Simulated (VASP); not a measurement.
# SiO2 (P4_12_12) in VASP: a series of runs

Runs on SiO2. Level: LDA. Tasks: relaxation of cell and atoms, single point.

Program: VASP 6.6.1. These are calculated values, not measurements. Logs are shortened: lines on timing, memory, paths and dates and some standing lists are left out, and cuts for length are marked.

## Step 1: The cell of the first run

Symmetry: P4_12_12, No. 92, tetragonal system. The conventional cell has a = 4.972 Å, b = 4.972 Å, c = 6.922 Å, α = 90.00°, β = 90.00°, γ = 90.00°. Within 2.1 Å of Si (site symmetry 2) lie 4 O at 1.60 Å. O (site symmetry 1) has 2 Si at 1.60 Å within 2.1 Å.

## Step 2: Relaxation of cell and atoms, LDA

Input file INCAR:

```
SYSTEM = SiO2
PREC = Accurate
ENCUT = 600
EDIFF = 1E-7
ISMEAR = 0
SIGMA = 0.02
LREAL = .FALSE.
LASPH = .TRUE.
NELM = 100
ALGO = Normal
ISIF = 3
LWAVE = .FALSE.
LCHARG = .FALSE.
GGA = CA
IBRION = 2
NSW = 100
EDIFFG = -0.005
```

Input file KPOINTS:

```
Automatic mesh
0
G
  6 6 4
  0 0 0
```

Input file POSCAR:

```
SiO2
1.0
    4.9717000000      0.0000000000      0.0000000000
    0.0000000000      4.9717000000      0.0000000000
    0.0000000000      0.0000000000      6.9223000000
Si O
4 8
Direct
    0.3002800000      0.3002800000      0.0000000000
    0.1997200000      0.8002800000      0.2500000000
    0.6997200000      0.6997200000      0.5000000000
    0.8002800000      0.1997200000      0.7500000000
    0.2392000000      0.1044000000      0.1787000000
    0.3956000000      0.7392000000      0.4287000000
    0.7608000000      0.8956000000      0.6787000000
    0.6044000000      0.2608000000      0.9287000000
    0.7392000000      0.3956000000      0.5713000000
    0.8956000000      0.7608000000      0.3213000000
    0.2608000000      0.6044000000      0.0713000000
    0.1044000000      0.2392000000      0.8213000000
```

Potentials or basis: VASP PAW LDA potentials, release 64 (Si, O).

Run with:

```console
cat potpaw_LDA.64/Si/POTCAR potpaw_LDA.64/O/POTCAR > POTCAR
mpirun -np 1 vasp_std > vasp.out
```

OUTCAR:

```text
SYSTEM = SiO2
   PREC = Accurate
   ENCUT = 600
   EDIFF = 1E-7
   ISMEAR = 0
   LREAL = .FALSE.
   LASPH = .TRUE.
   NELM = 100
   ISIF = 3
   GGA = CA
   IBRION = 2
   NSW = 100
   EDIFFG = -0.005

 ion  position               nearest neighbor table
   1  0.300  0.300  0.000-   8 1.60  11 1.60   5 1.60  12 1.60   2 3.07   4 3.07   2 3.07   4 3.07

   2  0.200  0.800  0.250-   5 1.60  10 1.60   6 1.60  11 1.60   1 3.07   3 3.07   1 3.07   3 3.07

   3  0.700  0.700  0.500-   6 1.60   9 1.60   7 1.60  10 1.60   2 3.07   4 3.07   4 3.07   2 3.07

   4  0.800  0.200  0.750-   7 1.60  12 1.60   9 1.60   8 1.60   1 3.07   3 3.07   3 3.07   1 3.07

   5  0.239  0.104  0.179-   2 1.60   1 1.60
   6  0.396  0.739  0.429-   3 1.60   2 1.60
   7  0.761  0.896  0.679-   4 1.60   3 1.60
   8  0.604  0.261  0.929-   1 1.60   4 1.60
   9  0.739  0.396  0.571-   3 1.60   4 1.60
  10  0.896  0.761  0.321-   2 1.60   3 1.60
  11  0.261  0.604  0.071-   1 1.60   2 1.60
  12  0.104  0.239  0.821-   4 1.60   1 1.60

  LATTYP: Found a simple tetragonal cell.
 ALAT       =     4.9717000000
 C/A-ratio  =     1.3923406481

  Lattice vectors:

 A1 = (   4.9717000000,   0.0000000000,   0.0000000000)
 A2 = (   0.0000000000,   4.9717000000,   0.0000000000)
 A3 = (   0.0000000000,   0.0000000000,   6.9223000000)

Analysis of symmetry for initial positions (statically):
=====================================================================
 Subroutine PRICEL returns:
 Original cell was already a primitive cell.

 Routine SETGRP: Setting up the symmetry group for a
 simple tetragonal supercell.

 Subroutine GETGRP returns: Found  8 space group operations
 (whereof  2 operations were pure point group operations)
 out of a pool of 16 trial point group operations.

The static configuration has the point symmetry C_2 .
 The point group associated with its full space group is D_4 .

Analysis of symmetry for dynamics (positions and initial velocities):
=====================================================================
 Subroutine PRICEL returns:
 Original cell was already a primitive cell.

 Routine SETGRP: Setting up the symmetry group for a
 simple tetragonal supercell.

 Subroutine GETGRP returns: Found  8 space group operations
 (whereof  2 operations were pure point group operations)
 out of a pool of 16 trial point group operations.

The dynamic configuration has the point symmetry C_2 .
 The point group associated with its full space group is D_4 .

 Subroutine INISYM returns: Found  8 space group operations
 (whereof  2 operations are pure point group operations),
 and found     1 'primitive' translations

----------------------------------------------------------------------------------------

                                     Primitive cell

  volume of cell :     171.1040

  direct lattice vectors                    reciprocal lattice vectors
     4.971700000  0.000000000  0.000000000     0.201138444  0.000000000  0.000000000
     0.000000000  4.971700000  0.000000000     0.000000000  0.201138444  0.000000000
     0.000000000  0.000000000  6.922300000     0.000000000  0.000000000  0.144460656

  length of vectors
     4.971700000  4.971700000  6.922300000     0.201138444  0.201138444  0.144460656

  position of ions in fractional coordinates (direct lattice)
     0.300280000  0.300280000  0.000000000
     0.199720000  0.800280000  0.250000000
     0.699720000  0.699720000  0.500000000
     0.800280000  0.199720000  0.750000000
     0.239200000  0.104400000  0.178700000
     0.395600000  0.739200000  0.428700000
     0.760800000  0.895600000  0.678700000
     0.604400000  0.260800000  0.928700000
     0.739200000  0.395600000  0.571300000
     0.895600000  0.760800000  0.321300000
     0.260800000  0.604400000  0.071300000
     0.104400000  0.239200000  0.821300000

  ion indices of the primitive-cell ions
   primitive index   ion index
                 1           1
                 2           2
                 3           3
                 4           4
                 5           5
                 6           6
                 7           7
                 8           8
                 9           9
                10          10
                11          11
                12          12

----------------------------------------------------------------------------------------

 KPOINTS: Automatic mesh

Automatic generation of k-mesh.
 Grid dimensions read from file:
 generate k-points for:    6    6    4

 Generating k-lattice:

  Cartesian coordinates                     Fractional coordinates (reciprocal lattice)
     0.033523074  0.000000000  0.000000000     0.166666667  0.000000000  0.000000000
     0.000000000  0.033523074  0.000000000     0.000000000  0.166666667  0.000000000
     0.000000000  0.000000000  0.036115164     0.000000000  0.000000000  0.250000000

  Length of vectors
     0.033523074  0.033523074  0.036115164

  Shift w.r.t. Gamma in fractional coordinates (k-lattice)
     0.000000000  0.000000000  0.000000000

 Subroutine IBZKPT returns following result:
 ===========================================

 Found     30 irreducible k-points:

 Following reciprocal coordinates:
            Coordinates               Weight
  0.000000  0.000000  0.000000      1.000000
  0.166667  0.000000  0.000000      4.000000
  0.333333  0.000000  0.000000      4.000000
  0.500000  0.000000  0.000000      2.000000
  0.166667  0.166667  0.000000      4.000000
  0.333333  0.166667  0.000000      8.000000
[... 16 lines left out ...]
  0.333333  0.000000  0.500000      4.000000
  0.500000  0.000000  0.500000      2.000000
 [... further k-points ...]
   k-points           NKPTS =     30   k-points in BZ     NKDIM =     30   number of bands    NBANDS=     39
   number of dos      NEDOS =    301   number of ions     NIONS =     12
   total plane-waves  NPLWV =  89600
   dimension x,y,z NGX =    40 NGY =   40 NGZ =   56
   dimension x,y,z NGXF=    80 NGYF=   80 NGZF=  112
   ions per type =               4   8
   NGX,Y,Z   is equivalent  to a cutoff of  13.38, 13.38, 13.45 a.u.
   NGXF,Y,Z  is equivalent  to a cutoff of  26.75, 26.75, 26.90 a.u.
 SYSTEM =  SiO2
   PREC   = accura    normal or accurate (medium, high low for compatibility)
   ISTART =      0    job   : 0-new  1-cont  2-samecut
   ICHARG =      2    charge: 1-file 2-atom 10-const
   ISPIN  =      1    spin polarized calculation?
   LNONCOLLINEAR =      F non collinear calculations
   LSORBIT =      F    spin-orbit coupling
   LASPH  =      T    aspherical Exc in radial PAW
   ENCUT  =  600.0 eV  44.10 Ry    6.64 a.u.   9.93  9.93 13.83*2*pi/ulx,y,z
   NELM   =    100;   NELMIN=  2; NELMDL= -5     # of ELM steps
   EDIFF  = 0.1E-06   stopping-criterion for ELM
   LREAL  =      F    real-space projection
   EDIFFG = -.5E-02   stopping-criterion for IOM
   NSW    =    100    number of steps for IOM
   IBRION =      2    ionic relax: 0-MD 1-quasi-New 2-CG
   NFREE  =      1    steps in history (QN), initial steepest desc. (CG)
   ISIF   =      3    stress and relaxation
   ISYM   =      2    0-nonsym 1-usesym 2-fastsym
   POTIM  = 0.5000    time-step for ionic-motion
   TEBEG  =    0.0;   TEEND  =   0.0 temperature during run
   PSTRESS=    0.0 pullay stress
   NELECT =      64.0000    total number of electrons
   NUPDOWN=      -1.0000    fix difference up-down
   EMIN   =  10.00;   EMAX   =-10.00  energy-range for DOS
   EFERMI =   0.00;   METHOD = LEGACY
   ISMEAR =     0;   SIGMA  =   0.02  broadening in eV -4-tet -1-fermi 0-gaus
   EFERMI_NEDOS =   21; number of points for ismear=-14 and -15
   IALGO  =     38    algorithm
   IMIX   =      4    mixing-type and parameters
     AMIX     =   0.40;   BMIX     =  1.00
     AMIX_MAG =   1.60;   BMIX_MAG =  1.00
  volume/ion in A,a.u.               =      14.26        96.22
  Fermi-wavevector in a.u.,A,eV,Ry     =   1.179546  2.229018 18.930165  1.391328
  Thomas-Fermi vector in A             =   2.315854
   LORBIT       =      0    0 simple, 1 ext, 2 COOP (PROOUT), +10 PAW based schemes
   GGA     = CA    functional components
   LHFCALC =     F    Hartree Fock is set to
   AEXX    =    0.0000 exact exchange contribution
   IVDW    =     0    specifies the selected vdW correction
   LEPSILON=     F    determine dielectric tensor
   LRPA    =     F    only Hartree local field effects (RPA)
 conjugate gradient relaxation of ions
 non-spin polarized calculation
 Gauss-broadening in eV      SIGMA  =   0.02
  energy-cutoff  :      600.00
  volume of cell :      171.10
 maximum number of plane-waves:      5736
 NGX is ok and might be reduce to    40

--------------------------------------- Ionic step        1  -------------------------------------------

 number of electron      63.9999978 magnetization

 Free energy of the ion-electron system (eV)
  ---------------------------------------------------
  ext. energy  EPLUGINS =         0.00000000
  ---------------------------------------------------
  free energy    TOTEN  =      -103.77322568 eV

  energy without entropy =     -103.77322568  energy(sigma->0) =     -103.77322568

------------------------ aborting loop because EDIFF is reached ----------------------------------------

  FORCE on cell =-STRESS in cart. coord.  units (eV):
  Direction    XX          YY          ZZ          XY          YZ          ZX
  --------------------------------------------------------------------------------------
  -------------------------------------------------------------------------------------
  Total        1.6025195      1.6025195      1.7569642     -0.0000000      0.0000000     -0.0000000
  in kB       15.0056102     15.0056102     16.4517931     -0.0000000      0.0000000     -0.0000000
  external PRESSURE =      15.4876711 kB  Pullay stress =       0.0000000 kB
[... 119 lines left out ...]
  FREE ENERGIE OF THE ION-ELECTRON SYSTEM (eV)
  ---------------------------------------------------
  free  energy   TOTEN  =      -103.7811036366 eV

  energy  without entropy=     -103.7811036366  energy(sigma->0) =     -103.78110364

 E-fermi :  -0.0029     XC(G=0):  -8.9964

 val. band max:       -0.1176080901   @ k =   0.0000   0.0000   0.0000
 cond. band min:       5.3936793462   @ k =   0.0000   0.0000   0.0000
 fundamental gap:      5.5112874362
 Fermi energy:        -0.0029304318

 k-point     1 :       0.0000    0.0000    0.0000
  band No.  band energies     occupation
      1     -19.3717      2.00000
      2     -18.4370      2.00000
      3     -18.4370      2.00000
      4     -17.2146      2.00000
      5     -17.1693      2.00000
      6     -17.1641      2.00000
[... 997 lines left out ...]
     38       8.8920      0.00000
     39       9.8829      0.00000

 [... further k-points ...]

[... ionic steps 4 to 32 ...]

--------------------------------------- Ionic step       33  -------------------------------------------

 number of electron      63.9999998 magnetization

------------------------ aborting loop because EDIFF is reached ----------------------------------------
[... 87 lines left out ...]
--------------------------------------- Ionic step       35  -------------------------------------------

 number of electron      64.0000000 magnetization

 Free energy of the ion-electron system (eV)
  ---------------------------------------------------
  ext. energy  EPLUGINS =         0.00000000
  ---------------------------------------------------
  free energy    TOTEN  =      -103.79000214 eV

  energy without entropy =     -103.79000214  energy(sigma->0) =     -103.79000214

 E-fermi :   0.2117     XC(G=0):  -9.1994

 val. band max:        0.1138842999   @ k =   0.0000   0.0000   0.0000
 cond. band min:       5.6796312253   @ k =   0.0000   0.0000   0.0000
 fundamental gap:      5.5657469254
 Fermi energy:         0.2116925478

 k-point     1 :       0.0000    0.0000    0.0000
  band No.  band energies     occupation
      1     -19.1549      2.00000
      2     -18.2026      2.00000
      3     -18.2026      2.00000
      4     -16.9795      2.00000
      5     -16.9215      2.00000
      6     -16.9129      2.00000
[... 1038 lines left out ...]
  FREE ENERGIE OF THE ION-ELECTRON SYSTEM (eV)
  ---------------------------------------------------
  free  energy   TOTEN  =      -103.7900021419 eV

  energy  without entropy=     -103.7900021419  energy(sigma->0) =     -103.79000214

 reached required accuracy - stopping structural energy minimisation
```

Wall time 31 min (1 thread of AMD EPYC 9R45 (Zen 5), shared host); peak memory 0.3 GiB.

What came out:

| Item | Value |
| --- | --- |
| Free energy | -103.7900 eV |
| Relaxed volume | 13.84 Å³/atom |
| Relaxed cell | a = 4.930 Å, b = 4.930 Å, c = 6.833 Å, α = 90.00°, β = 90.00°, γ = 90.00° |
| Space group after relaxing (to 0.1 Å) | P4_12_12 (No. 92) |
| Energy gained by relaxing | 1.4 meV/atom |
| Ionic steps | 35 |
| Pressure after relaxing | 0.0 GPa |
| Band gap on the k mesh | 5.57 eV |

Step by step:
| step | energy change (eV) | largest force (eV/Å) | pressure (GPa) | volume (Å³) |
| --- | --- | --- | --- | --- |
| 1 | 0.0000 | 0.1286 | 1.55 | 171.10 |
| 2 | 0.0094 | 0.1449 | -2.33 | 174.54 |
| 3 | -0.0079 | 0.0275 | -0.05 | 172.48 |
| 4 | -0.0079 | 0.0288 | -0.02 | 172.45 |
| 5 | -0.0079 | 0.0515 | -0.04 | 172.39 |
| 6 | -0.0080 | 0.0290 | -0.03 | 172.41 |
| 7 | -0.0081 | 0.0267 | -0.05 | 172.37 |
| 8 | -0.0084 | 0.0295 | -0.08 | 172.25 |
| 9 | -0.0089 | 0.0353 | -0.16 | 172.01 |
| 10 | -0.0087 | 0.0546 | -0.31 | 171.52 |
| 11 | -0.0090 | 0.0398 | -0.22 | 171.81 |
| 12 | -0.0091 | 0.0424 | -0.18 | 171.71 |
| 13 | -0.0094 | 0.0500 | -0.06 | 171.42 |
| 14 | -0.0098 | 0.0654 | 0.17 | 170.84 |
| 15 | -0.0103 | 0.0578 | 0.15 | 170.72 |
| 16 | -0.0116 | 0.0352 | 0.07 | 170.34 |
| 17 | -0.0135 | 0.0385 | -0.09 | 169.60 |
| 18 | -0.0145 | 0.0977 | -0.45 | 168.11 |
| 19 | -0.0146 | 0.0732 | -0.34 | 168.52 |
| 20 | -0.0150 | 0.0537 | -0.31 | 168.29 |
| 21 | -0.0154 | 0.0261 | -0.20 | 167.75 |
| 22 | -0.0154 | 0.0354 | -0.18 | 167.65 |
| 23 | -0.0156 | 0.0293 | -0.10 | 167.46 |
| 24 | -0.0159 | 0.0325 | 0.15 | 166.91 |
| 25 | -0.0161 | 0.0309 | 0.12 | 166.79 |
| 26 | -0.0165 | 0.0264 | 0.04 | 166.45 |
| 27 | -0.0164 | 0.0560 | -0.13 | 165.77 |
| 28 | -0.0166 | 0.0323 | -0.02 | 166.19 |
| 29 | -0.0166 | 0.0483 | -0.03 | 166.03 |
| 30 | -0.0167 | 0.0104 | -0.02 | 166.12 |
| 31 | -0.0167 | 0.0094 | 0.01 | 166.08 |
| 32 | -0.0167 | 0.0082 | 0.05 | 166.03 |
| 33 | -0.0168 | 0.0040 | 0.04 | 166.04 |
| 34 | -0.0168 | 0.0089 | 0.02 | 166.05 |
| 35 | -0.0168 | 0.0018 | -0.01 | 166.07 |

Final structure:
```
Si O
1.0
     4.92973    0.00000    0.00000
     0.00000    4.92973    0.00000
     0.00000    0.00000    6.83333
Si O
4 8
Direct
  0.30696 0.30696 0.00000
  0.19304 0.80696 0.25000
  0.69304 0.69304 0.50000
  0.80696 0.19304 0.75000
  0.23639 0.11779 0.18532
  0.38221 0.73639 0.43532
  0.76361 0.88221 0.68532
  0.61779 0.26361 0.93532
  0.73639 0.38221 0.56468
  0.88221 0.76361 0.31468
  0.26361 0.61779 0.06468
  0.11779 0.23639 0.81468
```

Levels at points of the mesh, in eV from the valence-band top:
| k point | band 29 | band 30 | band 31 | band 32 | band 33 | band 34 | band 35 | band 36 |
| --- | --- | --- | --- | --- | --- | --- | --- | --- |
| (0.00, 0.00, 0.00) | -0.69 | -0.33 | -0.33 | 0.00 | 5.57 | 8.59 | 8.59 | 9.21 |
| (0.50, 0.00, 0.00) | -0.67 | -0.67 | -0.51 | -0.51 | 7.64 | 7.64 | 9.01 | 9.01 |
| (0.50, 0.50, 0.00) | -0.60 | -0.60 | -0.53 | -0.53 | 8.55 | 8.55 | 8.68 | 8.68 |
| (0.00, 0.00, 0.50) | -0.57 | -0.57 | -0.39 | -0.39 | 6.86 | 6.86 | 9.13 | 9.13 |
| (0.50, 0.00, 0.50) | -0.93 | -0.93 | -0.19 | -0.19 | 8.02 | 8.02 | 8.83 | 8.83 |
| (0.50, 0.50, 0.50) | -0.59 | -0.59 | -0.59 | -0.59 | 9.04 | 9.04 | 9.04 | 9.04 |

## Step 3: Single point, LDA

This run uses another cell than the first one, of 14.06 Å³/atom.

Input file INCAR:

```
SYSTEM = SiO2
PREC = Accurate
ENCUT = 520
EDIFF = 1E-6
ISMEAR = 0
SIGMA = 0.02
LREAL = .False.
LASPH = .True.
NELM = 80
ALGO = Normal
ISIF = 2
LWAVE = .False.
LCHARG = .True.
LELF = .True.
LVHAR = .True.
NBANDS = 44
```

Input file KPOINTS:

```
Automatic mesh
0
Gamma
  6 6 4
  0 0 0
```

Input file POSCAR:

```
SiO2
1.0
    4.9508173212      0.0000000000      0.0000000000
    0.0000000000      4.9508173212      0.0000000000
    0.0000000000      0.0000000000      6.8831953470
Si O
4 8
Direct
    0.3035681837      0.3035681837      0.0000000000
    0.1964318163      0.8035681837      0.2500000000
    0.6964318163      0.6964318163      0.5000000000
    0.8035681837      0.1964318163      0.7500000000
    0.2376433234      0.1117321729      0.1825604345
    0.3882678271      0.7376433234      0.4325604345
    0.7623566766      0.8882678271      0.6825604345
    0.6117321729      0.2623566766      0.9325604345
    0.7376433234      0.3882678271      0.5674395655
    0.8882678271      0.7623566766      0.3174395655
    0.2623566766      0.6117321729      0.0674395655
    0.1117321729      0.2376433234      0.8174395655
```

Potentials or basis: VASP PAW LDA potentials, release 64 (Si, O).

Run with:

```console
cat potpaw_LDA.64/Si/POTCAR potpaw_LDA.64/O/POTCAR > POTCAR
mpirun -np 1 vasp_std > vasp.out
```

It took 3.7 min on 1 thread of Intel Xeon Platinum 8375C at 2.90GHz (Ice Lake), shared host; peak memory 0.31 GiB.

The run converged. Its results:

| Quantity | Value |
| --- | --- |
| Free energy | -103.7464 eV |
| Pressure | 0.6 GPa |
| Largest force | 0.028 eV/Å |
| Band gap on the k mesh | 5.55 eV |

Forces on the atoms (eV/Å):
```
Si   0.020  0.020  0.000
Si  -0.020  0.020  0.000
Si  -0.020 -0.020  0.000
Si   0.020 -0.020  0.000
O   -0.003  0.019  0.020
O   -0.019 -0.003  0.020
O    0.003 -0.019  0.020
O    0.019  0.003  0.020
O   -0.003 -0.019 -0.020
O   -0.019  0.003 -0.020
O    0.003  0.019 -0.020
O    0.019 -0.003 -0.020
```

Levels at points of the mesh, in eV from the valence-band top:
| k point | band 28 | band 29 | band 30 | band 31 | band 32 | band 33 | band 34 | band 35 | band 36 | band 37 |
| --- | --- | --- | --- | --- | --- | --- | --- | --- | --- | --- |
| (0.00, 0.00, 0.00) | -1.28 | -0.69 | -0.31 | -0.31 | 0.00 | 5.55 | 8.60 | 8.60 | 9.12 | 9.12 |
| (0.50, 0.00, 0.00) | -1.02 | -0.66 | -0.66 | -0.50 | -0.50 | 7.61 | 7.61 | 9.01 | 9.01 | 9.65 |
| (0.50, 0.50, 0.00) | -1.34 | -0.60 | -0.60 | -0.54 | -0.54 | 8.53 | 8.53 | 8.68 | 8.68 | 9.52 |
| (0.00, 0.00, 0.50) | -0.86 | -0.55 | -0.55 | -0.40 | -0.40 | 6.82 | 6.82 | 9.17 | 9.17 | 9.51 |
| (0.50, 0.00, 0.50) | -1.02 | -0.94 | -0.94 | -0.18 | -0.18 | 7.99 | 7.99 | 8.76 | 8.76 | 9.08 |
| (0.50, 0.50, 0.50) | -1.36 | -0.61 | -0.61 | -0.61 | -0.61 | 9.03 | 9.03 | 9.03 | 9.03 | 9.63 |

A k mesh can miss the band edges. As with any semilocal functional, this LDA gap is likely too small.
